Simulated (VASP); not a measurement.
# CdO (Fm-3m) in VASP: a series of runs

CdO is run at these levels: PBE, LDA, PBE+D3(BJ); tasks: single point.

Program: VASP 6.6.1. These are calculated values, not measurements. Logs are shortened: lines on timing, memory, paths and dates and some standing lists are left out, and cuts for length are marked.

## Step 1: The cell of the first run

The structure is cubic, space group Fm-3m (No. 225). Conventional cell: a = 4.699 Å, b = 4.699 Å, c = 4.699 Å, α = 90.00°, β = 90.00°, γ = 90.00°. Within 3.1 Å of Cd (site symmetry m-3m) lie 6 O at 2.35 Å. Within 3.1 Å of O (site symmetry m-3m) lie 6 Cd at 2.35 Å.

## Step 2: Single point, PBE

Contents of INCAR:

```
SYSTEM = CdO
ALGO     = Normal         ! electronic algorithm
EDIFF    = 1E-6           ! SCF threshold, eV
ENCUT    = 700            ! plane-wave cutoff, eV
GGA      = PE             ! functional
GGA_COMPAT= .FALSE.      
ISIF     = 2              ! what is computed and relaxed
ISMEAR   = -1             ! smearing method
LASPH    = .TRUE.         ! aspherical terms in the spheres
LCHARG   = .TRUE.         ! write CHGCAR
LELF     = .TRUE.         ! ELF
LREAL    = .FALSE.        ! projectors in reciprocal space
LVHAR    = .TRUE.       
LWAVE    = .FALSE.        ! write WAVECAR
NBANDS   = 20             ! bands
NELM     = 120            ! most SCF steps
PREC     = Accurate       ! precision mode
SIGMA    = 0.05           ! smearing width, eV
```

Contents of KPOINTS:

```
k-points
0
G
  6 6 6
  0 0 0
```

Contents of POSCAR:

```
CdO
1.0
    0.0000000000      2.3495000000      2.3495000000
    2.3495000000      0.0000000000      2.3495000000
    2.3495000000      2.3495000000      0.0000000000
Cd O
1 1
Direct
    0.0000000000      0.0000000000      0.0000000000
    0.5000000000      0.5000000000      0.5000000000
```

Potentials or basis: VASP PAW PBE potentials, release 64 (Cd_sv_GW, O).

Started as:

```bash
$ cat potpaw_PBE.64/Cd_sv_GW/POTCAR potpaw_PBE.64/O/POTCAR > POTCAR
$ mpirun -np 1 vasp_std > vasp.out
```

OUTCAR:

```text
SYSTEM = CdO
   EDIFF = 1E-6
   ENCUT = 700
   GGA = PE
   ISIF = 2
   ISMEAR = -1
   LASPH = .TRUE.
   LREAL = .FALSE.
   NELM = 120
   PREC = Accurate

 ion  position               nearest neighbor table
   1  0.000  0.000  0.000-
   2  0.500  0.500  0.500-

  LATTYP: Found a face centered cubic cell.
 ALAT       =     4.6990000000

  Lattice vectors:

 A1 = (   0.0000000000,   2.3495000000,   2.3495000000)
 A2 = (   2.3495000000,   0.0000000000,   2.3495000000)
 A3 = (   2.3495000000,   2.3495000000,   0.0000000000)

Analysis of symmetry for initial positions (statically):
=====================================================================
 Subroutine PRICEL returns:
 Original cell was already a primitive cell.

 Routine SETGRP: Setting up the symmetry group for a
 face centered cubic supercell.

 Subroutine GETGRP returns: Found 48 space group operations
 (whereof 48 operations were pure point group operations)
 out of a pool of 48 trial point group operations.

The static configuration has the point symmetry O_h .

Analysis of symmetry for dynamics (positions and initial velocities):
=====================================================================
 Subroutine PRICEL returns:
 Original cell was already a primitive cell.

 Routine SETGRP: Setting up the symmetry group for a
 face centered cubic supercell.

 Subroutine GETGRP returns: Found 48 space group operations
 (whereof 48 operations were pure point group operations)
 out of a pool of 48 trial point group operations.

The dynamic configuration has the point symmetry O_h .

 Subroutine INISYM returns: Found 48 space group operations
 (whereof 48 operations are pure point group operations),
 and found     1 'primitive' translations

----------------------------------------------------------------------------------------

                                     Primitive cell

  volume of cell :      25.9392

  direct lattice vectors                    reciprocal lattice vectors
     0.000000000  2.349500000  2.349500000    -0.212811236  0.212811236  0.212811236
     2.349500000  0.000000000  2.349500000     0.212811236 -0.212811236  0.212811236
     2.349500000  2.349500000  0.000000000     0.212811236  0.212811236 -0.212811236

  length of vectors
     3.322694765  3.322694765  3.322694765     0.368599874  0.368599874  0.368599874

  position of ions in fractional coordinates (direct lattice)
     0.000000000  0.000000000  0.000000000
[... 65 lines left out ...]
   LSORBIT =      F    spin-orbit coupling
   LASPH  =      T    aspherical Exc in radial PAW
   ENCUT  =  700.0 eV  51.45 Ry    7.17 a.u.   7.17  7.17  7.17*2*pi/ulx,y,z
   NELM   =    120;   NELMIN=  2; NELMDL= -5     # of ELM steps
   EDIFF  = 0.1E-05   stopping-criterion for ELM
   LREAL  =      F    real-space projection
   EDIFFG = 0.1E-04   stopping-criterion for IOM
   NSW    =      0    number of steps for IOM
   IBRION =     -1    ionic relax: 0-MD 1-quasi-New 2-CG
   NFREE  =      0    steps in history (QN), initial steepest desc. (CG)
   ISIF   =      2    stress and relaxation
   ISYM   =      2    0-nonsym 1-usesym 2-fastsym
   POTIM  = 0.5000    time-step for ionic-motion
   TEBEG  =    0.0;   TEEND  =   0.0 temperature during run
   PSTRESS=    0.0 pullay stress
   NELECT =      26.0000    total number of electrons
   NUPDOWN=      -1.0000    fix difference up-down
   EMIN   =  10.00;   EMAX   =-10.00  energy-range for DOS
   EFERMI =   0.00;   METHOD = LEGACY
   ISMEAR =    -1;   SIGMA  =   0.05  broadening in eV -4-tet -1-fermi 0-gaus
   EFERMI_NEDOS =   21; number of points for ismear=-14 and -15
   IALGO  =     38    algorithm
   IMIX   =      4    mixing-type and parameters
     AMIX     =   0.40;   BMIX     =  1.00
     AMIX_MAG =   1.60;   BMIX_MAG =  1.00
  volume/ion in A,a.u.               =      12.97        87.52
  Fermi-wavevector in a.u.,A,eV,Ry     =   1.638377  3.096084 36.521834  2.684279
  Thomas-Fermi vector in A             =   2.729360
   LORBIT       =      0    0 simple, 1 ext, 2 COOP (PROOUT), +10 PAW based schemes
   GGA     = PE    functional components
   LHFCALC =     F    Hartree Fock is set to
   AEXX    =    0.0000 exact exchange contribution
   IVDW    =     0    specifies the selected vdW correction
   LEPSILON=     F    determine dielectric tensor
   LRPA    =     F    only Hartree local field effects (RPA)
 non-spin polarized calculation
  energy-cutoff  :      700.00
  volume of cell :       25.94
 maximum number of plane-waves:      1113
 NGX is ok and might be reduce to    30
   NGX = 15   NGY = 15   NGZ = 15

 number of electron      25.9999995 magnetization

 Free energy of the ion-electron system (eV)
  ---------------------------------------------------
  ext. energy  EPLUGINS =         0.00000000
  ---------------------------------------------------
  free energy    TOTEN  =        -7.81351954 eV

  energy without entropy =       -7.81159666  energy(sigma->0) =       -7.81255810

 E-fermi :   5.1066     XC(G=0): -11.9138

 val. band max:        4.9830111330   @ k =   0.5000   0.0000   0.0000
 cond. band min:       6.5137532045   @ k =   0.1667   0.0000   0.0000
 fundamental gap:      1.5307420715
 Fermi energy:         5.1066353013

 k-point     1 :       0.0000    0.0000    0.0000
  band No.  band energies     occupation
      1     -95.4589      2.00000
      2     -56.5383      2.00000
      3     -56.5383      2.00000
      4     -56.5383      2.00000
      5     -12.3749      2.00000
      6      -1.7189      2.00000
[... 357 lines left out ...]
     19      25.7397      0.00000
     20      29.2557      0.00000

------------------------ aborting loop because EDIFF is reached ----------------------------------------

  FORCE on cell =-STRESS in cart. coord.  units (eV):
  Direction    XX          YY          ZZ          XY          YZ          ZX
  --------------------------------------------------------------------------------------
  -------------------------------------------------------------------------------------
  Total        0.9611042      0.9611042      0.9611042     -0.0000000     -0.0000000     -0.0000000
  in kB       59.3642149     59.3642149     59.3642149     -0.0000000     -0.0000000     -0.0000000
  external PRESSURE =      59.3642149 kB  Pullay stress =       0.0000000 kB

 VOLUME and BASIS-vectors are now :
 -----------------------------------------------------------------------------
  energy-cutoff  :      700.00
  volume of cell :       25.94
      direct lattice vectors                 reciprocal lattice vectors
     0.000000000  2.349500000  2.349500000    -0.212811236  0.212811236  0.212811236
     2.349500000  0.000000000  2.349500000     0.212811236 -0.212811236  0.212811236
     2.349500000  2.349500000  0.000000000     0.212811236  0.212811236 -0.212811236

 POSITION                                       TOTAL-FORCE (eV/Angst)
 -----------------------------------------------------------------------------------
      0.00000      0.00000      0.00000        -0.000000      0.000000     -0.000000
      2.34950      2.34950      2.34950         0.000000     -0.000000      0.000000
 -----------------------------------------------------------------------------------
    total drift:                                0.000000      0.000000      0.000000

  FREE ENERGIE OF THE ION-ELECTRON SYSTEM (eV)
  ---------------------------------------------------
  free  energy   TOTEN  =        -7.8135195411 eV

  energy  without entropy=       -7.8115966611  energy(sigma->0) =       -7.81255810
```

It took 14 s on 1 thread of Intel Xeon Platinum 8488C (Sapphire Rapids), shared host; peak memory 0.18 GiB.

What came out:

| Item | Value |
| --- | --- |
| Free energy | -7.8135 eV |
| Pressure | 5.9 GPa |
| Band gap on the k mesh | zero (bands 13 and 14 overlap by 0.41 eV) |

Levels at points of the mesh, in eV from the Fermi level:
| k point | band 9 | band 10 | band 11 | band 12 | band 13 | band 14 | band 15 | band 16 | band 17 | band 18 |
| --- | --- | --- | --- | --- | --- | --- | --- | --- | --- | --- |
| (0.00, 0.00, 0.00) | -6.52 | -6.52 | -1.48 | -1.48 | -1.48 | -0.53 | 14.40 | 16.92 | 16.92 | 16.92 |
| (0.50, 0.00, 0.00) | -6.27 | -6.27 | -3.93 | -0.12 | -0.12 | 4.32 | 7.20 | 11.77 | 11.77 | 17.65 |
| (0.50, 0.50, 0.00) | -6.14 | -5.82 | -4.44 | -2.44 | -2.44 | 3.79 | 8.40 | 11.11 | 13.20 | 13.20 |

Caveat: the k points lie up to 0.39 Å⁻¹ apart; semilocal functionals underestimate gaps, and a narrow one can read as zero.

(Part 1 of 2 ends here.)

The gap in the log of VASP goes by the Fermi energy; the results here count the filled bands.